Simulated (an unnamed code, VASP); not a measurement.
Two plane-wave programs on Si7Ge

```
CELL_PARAMETERS angstrom
5.52255 0.00000 0.00000
0.00000 5.52255 0.00000
0.00000 0.00000 5.52255
ATOMIC_POSITIONS crystal
Si 0.25249 0.25249 0.25249
Si 0.00000 0.50000 0.50000
Si 0.50000 0.50000 0.00000
Si 0.50000 0.00000 0.50000
Si 0.74751 0.25249 0.74751
Si 0.74751 0.74751 0.25249
Si 0.25249 0.74751 0.74751
Ge 0.00000 0.00000 0.00000
```

Alike in both runs: task single point; functional r2SCAN; k mesh 4 × 4 × 4; no spin polarisation.

|  | VASP | unnamed code |
| --- | --- | --- |
| version | VASP 6.6.1 | unnamed code |
| potentials or method | VASP PAW PBE potentials, release 64 (Si, Ge_d) | plane waves, PAW |
| plane-wave cutoff (eV) | 520 | 500 |
| occupations | gaussian, width 0.01 eV | fixed |
| valence electrons in the cell | 42 | 42 |

The unnamed code gave:

```
gap on the k mesh at the Fermi level (eV) : 0.64
pressure (GPa)                            : -2.6
rms of the force components (eV/Å)        : 0.002
```

Estimate VASP's values.

gap on the k mesh at the Fermi level (eV): 0.65; pressure (GPa): -2.8; rms of the force components (eV/Å): 0.004.

VASP's potentials were made for PBE, not for r2SCAN. Atom by atom the forces differ by 0.006 eV/Å (rms over components).

Cost of the runs:

- unnamed code: 5.3 s of wall time on 2 threads of an Arm Neoverse V2, started by `dft run input.yaml --threads 2 --pin off --max-ram 3686MiB --backend cpu --events-out ev --progress --plain --runs-dir out`.

Each run was timed once on a shared host, so it is rough. A run may also have computed things that aren't shown. The unnamed code was a development build.
